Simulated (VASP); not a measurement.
# Sc12H (a cell with a defect) in VASP: a series of runs

Sc12H (a cell with a defect) is run at these levels: LDA; tasks: single point.

All numbers are computed with VASP 6.6.1; they aren't measurements. Logs are shortened: lines on timing, memory, paths and dates and some standing lists are left out, and cuts for length are marked.

### Step 1. The cell of the first run

The cell holds a defect, 13 atoms: a = 6.620 Å, b = 9.930 Å, c = 5.276 Å, α = 90.00°, β = 90.00°, γ = 120.00°.

### Step 2. Single point, LDA

The input, INCAR:

```
PREC = Accurate
ENCUT = 520
EDIFF = 1E-6
ISMEAR = 0
SIGMA = 0.05
LREAL = False
LASPH = True
NELM = 60
ALGO = Normal
ISIF = 2
LWAVE = False
LCHARG = False
GGA = CA
NBANDS = 78
KPAR = 2
```

The input, KPOINTS:

```
Automatic mesh
0
Gamma
  4 3 4
```

The input, POSCAR:

```
Sc12H
1.0
    6.6200000000      0.0000000000      0.0000000000
   -4.9650000000      8.5996320000      0.0000000000
    0.0000000000      0.0000000000      5.2761400000
Sc H
12 1
Direct
   -0.0010649813     -0.0007075884      0.0037373914
    0.1672380539      0.2225067305      0.5034796272
   -0.0008780587      0.3337787012      0.0042466652
    0.1644277775      0.5549838644      0.5018748555
   -0.0011513445      0.6655212688      0.0031471871
    0.1667761525      0.8899013353      0.5036460367
    0.4990292004     -0.0011413279      0.0039089183
    0.6647579105      0.2216347165      0.5035378136
    0.5009162906      0.3341073199      0.0033484707
    0.6668558911      0.5549411882      0.5015010974
    0.4995026374      0.6665718952     -0.0155170257
    0.6679933245      0.8913004650      0.5032675403
    0.4998158779      0.6673252995      0.5993673405
```

Potentials or basis: VASP PAW LDA potentials, release 64 (Sc_sv, H).

Launch:

```bash
$ cat potpaw_LDA.64/Sc_sv/POTCAR potpaw_LDA.64/H/POTCAR > POTCAR
$ mpirun -np 2 vasp_std > vasp.out
```

OUTCAR:

```text
PREC = Accurate
   ENCUT = 520
   EDIFF = 1E-6
   ISMEAR = 0
   LREAL = False
   LASPH = True
   NELM = 60
   ISIF = 2
   GGA = CA

 ion  position               nearest neighbor table
   1  0.999  0.999  0.004-  12 3.25  12 3.25   6 3.25   6 3.25   2 3.26   2 3.26  11 3.31   7 3.31
                             7 3.31   5 3.31   3 3.32   9 3.32
   2  0.167  0.223  0.503-   9 3.26   9 3.26   3 3.26   1 3.26   1 3.26   3 3.27  12 3.30   8 3.30
                             6 3.30  10 3.30   4 3.31   8 3.32
   3  0.999  0.334  0.004-   4 3.24   8 3.26   2 3.26   4 3.26   8 3.26   2 3.27   5 3.30   9 3.30
                            11 3.31   7 3.32   9 3.32   1 3.32
   4  0.164  0.555  0.502-  13 1.99  11 3.19   3 3.24   5 3.25   5 3.26   3 3.26  10 3.29   8 3.31
                             2 3.31   6 3.32  10 3.33  12 3.34  11 3.34
   5  0.999  0.666  0.003-   4 3.25  10 3.25   4 3.26  10 3.26   6 3.27   6 3.27   9 3.29   3 3.30
                            11 3.31   7 3.31  11 3.31   1 3.31
   6  0.167  0.890  0.504-   1 3.25   7 3.25   1 3.25   7 3.26   5 3.27   5 3.27   8 3.30   2 3.30
                            12 3.31  12 3.31  10 3.32   4 3.32
   7  0.499  0.999  0.004-  12 3.24  12 3.25   6 3.25   6 3.26   8 3.26   8 3.26  11 3.30   1 3.31
                             5 3.31   1 3.31   3 3.32   9 3.32
   8  0.665  0.222  0.504-   9 3.25   9 3.26   3 3.26   7 3.26   7 3.26   3 3.26  12 3.29   6 3.30
                             2 3.30  10 3.30   4 3.31   2 3.32
   9  0.501  0.334  0.003-  10 3.24   8 3.25   8 3.26   2 3.26  10 3.26   2 3.26   5 3.29   3 3.30
                            11 3.31   3 3.32   7 3.32   1 3.32
  10  0.667  0.555  0.502-  13 1.99  11 3.19   9 3.24   5 3.25   9 3.26   5 3.26   4 3.29   8 3.30
                             2 3.30   6 3.32   4 3.33  11 3.34  12 3.34
  11  0.500  0.667  0.984-  13 2.03   4 3.19  10 3.19  12 3.19   7 3.30   1 3.31   9 3.31   3 3.31
                             5 3.31   5 3.31  10 3.34   4 3.34  12 3.35
  12  0.668  0.891  0.503-  13 1.99  11 3.19   7 3.24   1 3.25   7 3.25   1 3.25   8 3.29   2 3.30
                             6 3.31   6 3.31  10 3.34   4 3.34  11 3.35
  13  0.500  0.667  0.599-   4 1.99  12 1.99  10 1.99  11 2.03

  LATTYP: Found a simple monoclinic cell.
 ALAT       =     6.6200000000
 B/A-ratio  =     0.7970000000
 C/A-ratio  =     1.3228756170
 COS(beta)  =    -0.1889822420

  Lattice vectors:

 A1 = (   6.6200000000,   0.0000000000,   0.0000000000)
 A2 = (   0.0000000000,   0.0000000000,   5.2761400000)
 A3 = (  -1.6550000000,  -8.5996320000,   0.0000000000)

Analysis of symmetry for initial positions (statically):
=====================================================================
 Subroutine PRICEL returns:
 Original cell was already a primitive cell.

 Routine SETGRP: Setting up the symmetry group for a
 simple monoclinic supercell.

 Subroutine GETGRP returns: Found  1 space group operations
 (whereof  1 operations were pure point group operations)
 out of a pool of  4 trial point group operations.

[... 159 lines left out ...]
  Thomas-Fermi vector in A             =   2.381904
   LORBIT       =      0    0 simple, 1 ext, 2 COOP (PROOUT), +10 PAW based schemes
   GGA     = CA    functional components
   LHFCALC =     F    Hartree Fock is set to
   AEXX    =    0.0000 exact exchange contribution
   IVDW    =     0    specifies the selected vdW correction
   LEPSILON=     F    determine dielectric tensor
   LRPA    =     F    only Hartree local field effects (RPA)
 non-spin polarized calculation
 Gauss-broadening in eV      SIGMA  =   0.05
  energy-cutoff  :      520.00
  volume of cell :      300.37
 maximum number of plane-waves:      8108
 NGX is ok and might be reduce to    50

 number of electron     132.9999996 magnetization

 Free energy of the ion-electron system (eV)
  ---------------------------------------------------
  ext. energy  EPLUGINS =         0.00000000
  ---------------------------------------------------
  free energy    TOTEN  =       -84.86669506 eV

  energy without entropy =      -84.84564328  energy(sigma->0) =      -84.85616917

 E-fermi :   3.4154     XC(G=0): -10.1234

 val. band max:        3.4146167107   @ k =  -0.2500   0.3333   0.2500
 cond. band min:       3.4231075625   @ k =   0.2500   0.3333   0.0000
 fundamental gap:      0.0084908518
 Fermi energy:         3.4153660229

 k-point     1 :       0.0000    0.0000    0.0000
  band No.  band energies     occupation
      1     -45.4679      2.00000
      2     -45.4323      2.00000
      3     -45.4088      2.00000
      4     -45.3976      2.00000
      5     -45.3879      2.00000
      6     -45.3850      2.00000
[... 1933 lines left out ...]
     77       4.3321      0.00000
     78       4.3934      0.00000

 [... further k-points ...]

------------------------ aborting loop because EDIFF is reached ----------------------------------------

  FORCE on cell =-STRESS in cart. coord.  units (eV):
  Direction    XX          YY          ZZ          XY          YZ          ZX
  --------------------------------------------------------------------------------------
  -------------------------------------------------------------------------------------
  Total       -7.9110533     -8.2521253    -11.9249044     -0.0787802      0.0100037     -0.0145699
  in kB      -42.1978889    -44.0171811    -63.6079387     -0.4202171      0.0533604     -0.0777165
  external PRESSURE =     -49.9410029 kB  Pullay stress =       0.0000000 kB

 VOLUME and BASIS-vectors are now :
 -----------------------------------------------------------------------------
  energy-cutoff  :      520.00
  volume of cell :      300.37
      direct lattice vectors                 reciprocal lattice vectors
     6.620000000  0.000000000  0.000000000     0.151057402  0.087213034  0.000000000
    -4.965000000  8.599632000  0.000000000     0.000000000  0.116284046  0.000000000
     0.000000000  0.000000000  5.276140000     0.000000000  0.000000000  0.189532499

 POSITION                                       TOTAL-FORCE (eV/Angst)
 -----------------------------------------------------------------------------------
      1.65146      8.59355      0.01972         0.009326      0.012753     -0.002369
      0.00237      1.91348      2.65643        -0.006294     -0.001703     -0.005623
      4.95698      2.87037      0.02241         0.008693     -0.012371     -0.001657
     -1.66698      4.77266      2.64796        -0.022657     -0.011511      0.003787
      3.30806      5.72324      0.01660        -0.001418      0.014887     -0.001466
     -3.31430      7.65282      2.65731        -0.001929     -0.010474     -0.008531
     -1.65576      8.58982      0.02062        -0.009571      0.014743     -0.002041
      3.30028      1.90598      2.65674         0.007376      0.006324     -0.002990
      1.65722      2.87320      0.01767        -0.008361     -0.019221     -0.000363
      1.65930      4.77229      2.64599         0.020959     -0.005811     -0.000617
     -0.00282      5.73227      5.19427        -0.002181     -0.001728      0.030936
     -0.00319      7.66486      2.65531         0.000464      0.013725      0.002070
     -0.00449      5.73875      3.16235         0.005592      0.000387     -0.011136
 -----------------------------------------------------------------------------------
    total drift:                               -0.000411      0.000256     -0.001169

  FREE ENERGIE OF THE ION-ELECTRON SYSTEM (eV)
  ---------------------------------------------------
  free  energy   TOTEN  =       -84.8666950580 eV

  energy  without entropy=      -84.8456432771  energy(sigma->0) =      -84.85616917
```

Run time: 6.2 min. Hardware: 2 MPI ranks of Intel Xeon Platinum 8488C (Sapphire Rapids), shared host; peak memory 0.55 GiB.

Results:

```yaml
Free_energy: -84.8667 eV
Pressure: -5.0 GPa
Largest_force: 0.031 eV/Å
Band_gap_on_the_k_mesh: zero (an odd number of electrons rules out a gap without spin polarisation)
```

Forces on the atoms (eV/Å):
```
Sc   0.009  0.013 -0.002
Sc  -0.006 -0.002 -0.006
Sc   0.009 -0.012 -0.002
Sc  -0.023 -0.012  0.004
Sc  -0.001  0.015 -0.001
Sc  -0.002 -0.010 -0.009
Sc  -0.010  0.015 -0.002
Sc   0.007  0.006 -0.003
Sc  -0.008 -0.019  0.000
Sc   0.021 -0.006 -0.001
Sc  -0.002 -0.002  0.031
Sc   0.000  0.014  0.002
H    0.006  0.000 -0.011
```

Stress tensor (GPa, compression positive):
```
-4.22 -0.04 -0.01
-0.04 -4.40  0.01
-0.01  0.01 -6.36
```

Levels at points of the mesh, in eV from the Fermi level:
```
           k point  band 64  band 65  band 66  band 67  band 68  band 69  band 70  band 71  band 72  band 73
(0.00, 0.00, 0.00)    -0.53    -0.47    -0.41    -0.27    -0.26     0.02     0.10     0.43     0.96     1.03
(0.50, 0.00, 0.00)    -0.43    -0.43    -0.37    -0.27    -0.22     0.11     0.16     0.37     0.41     0.87
(0.00, 0.00, 0.50)     0.12     0.13     0.14     0.16     0.17     0.18     0.19     0.61     0.67     0.70
(0.50, 0.00, 0.50)     0.13     0.17     0.24     0.26     0.28     0.31     0.32     0.33     0.35     0.37
```

### Step 3. Single point, LDA

The input, INCAR:

```
SYSTEM = Sc12H
PREC = Accurate
ENCUT = 520
EDIFF = 1E-6
ISMEAR = 0
SIGMA = 0.05
LREAL = .FALSE.
LASPH = .TRUE.
NELM = 100
ALGO = Normal
ISIF = 2
LWAVE = .FALSE.
LCHARG = .FALSE.
GGA = CA
NBANDS = 78
KPAR = 2
```

The input, KPOINTS:

```
regular mesh
0
G
  4 3 4
  0 0 0
```

The input, POSCAR:

```
Sc12H
1.0
    6.6200000000      0.0000000000      0.0000000000
   -4.9650000000      8.5996320000      0.0000000000
    0.0000000000      0.0000000000      5.2761400000
Sc H
12 1
Direct
   -0.0008692574     -0.0006238639      0.0034100687
    0.1674079272      0.2225233591      0.5033433533
   -0.0009106558      0.3334685717      0.0037785199
    0.1611045905      0.5536443885      0.5013693723
   -0.0010194104      0.6656834851      0.0029589814
    0.1667025677      0.8896771397      0.5034193558
    0.4991196147     -0.0009623668      0.0035150697
    0.6645744132      0.2213254009      0.5033649600
    0.5005628169      0.3337735847      0.0032508614
    0.6684471257      0.5536670639      0.5010050908
    0.4993975551      0.6665115437     -0.0168702877
    0.6696937228      0.8935150946      0.5021724215
    0.4999477041      0.6672406447      0.5653195328
```

Potentials or basis: VASP PAW LDA potentials, release 64 (Sc_sv, H).

Launch:

```bash
$ cat potpaw_LDA.64/Sc_sv/POTCAR potpaw_LDA.64/H/POTCAR > POTCAR
$ mpirun -np 2 vasp_std > vasp.out
```

Wall time 6.6 min (2 MPI ranks of Intel Xeon Platinum 8488C (Sapphire Rapids), shared host); peak memory 0.55 GiB.

It converged, with:

| Property | Result |
| --- | --- |
| Free energy | -84.8347 eV |
| Pressure | -5.0 GPa |
| Largest force | 0.312 eV/Å |
| Band gap on the k mesh | zero (an odd number of electrons rules out a gap without spin polarisation) |

Forces in eV/Å, atoms in the order of the input:
```
Sc   0.000  0.005 -0.012
Sc   0.002  0.004 -0.005
Sc  -0.006 -0.006 -0.007
Sc   0.013  0.003 -0.039
Sc   0.000 -0.003 -0.018
Sc  -0.001 -0.002 -0.003
Sc   0.000  0.000 -0.010
Sc  -0.003 -0.005 -0.006
Sc   0.006  0.000 -0.011
Sc  -0.015  0.004 -0.040
Sc   0.000  0.002 -0.129
Sc   0.002 -0.012 -0.032
H    0.002  0.007  0.312
```

Stress tensor (GPa, compression positive):
```
-4.08 -0.04  0.00
-0.04 -4.25  0.01
 0.00  0.01 -6.76
```

Levels at points of the mesh, in eV from the Fermi level:
```
           k point  band 66  band 67  band 68  band 69  band 70  band 71
(0.00, 0.00, 0.00)    -0.42    -0.27    -0.26     0.01     0.11     0.45
(0.50, 0.00, 0.00)    -0.36    -0.27    -0.22     0.10     0.17     0.35
(0.00, 0.00, 0.50)     0.14     0.15     0.16     0.18     0.20     0.63
(0.50, 0.00, 0.50)     0.23     0.26     0.28     0.31     0.32     0.32
```
